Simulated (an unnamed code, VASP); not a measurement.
**One calculation of AlCo, two programs**

```
Co Al
1.0
     2.82000    0.00000    0.00000
     0.00000    2.82000    0.00000
     0.00000    0.00000    2.82000
Co Al
1 1
Direct
  0.00000 0.00000 0.00000
  0.50000 0.50000 0.50000
```

Alike in both runs: task relaxation of cell and atoms; functional LDA; k mesh 14 × 14 × 14; occupations gaussian, width 0.1 eV; no spin polarisation.

|  | VASP | unnamed code |
| --- | --- | --- |
| version | VASP 6.6.1 | unnamed code |
| potentials or method | VASP PAW LDA potentials, release 64 (Co, Al), cutoff 600 eV | scalar-relativistic, plane waves, PAW |
| valence electrons in the cell | 12 | 20 |

The unnamed code gave:

- gap on the k mesh at the Fermi level, each at its own relaxed structure (eV): none
- relaxed volume (Å³/atom): 10.90
- relaxed cell length with the largest relative difference (Å): 2.794

Question: Estimate VASP's values.

Answer: gap on the k mesh at the Fermi level, each at its own relaxed structure (eV): none; relaxed volume (Å³/atom): 10.92; relaxed cell length with the largest relative difference (Å): 2.795.

LDA's correlation is that of Perdew and Zunger in VASP and of Perdew and Wang (1992) in the unnamed code. A gap of «none» marks a metal or a gap that the smearing closes. VASP's potentials hold 12 valence electrons a cell and the unnamed code's 20, so a difference there can come from the potentials and not from the codes.

Run times:

|  | VASP | unnamed code |
| --- | --- | --- |
| wall time | not given | 2 s |
| run on | 1 core | 4 threads |
| processor | Intel Xeon 8259CL | Intel Xeon 6975P-C (Granite Rapids) |
| launch command | `mpirun -np 1 vasp_std > vasp.out` | `dft run input.yaml --threads 4 --pin off --max-ram 10240MiB --backend cpu --events-out ev --progress --plain --runs-dir out` |

Each run was timed once on a host shared with other jobs, which can slow it. The unnamed code's time covers its whole relaxation, of 5 steps. The unnamed code was a development build. These times show the scale of the cost.
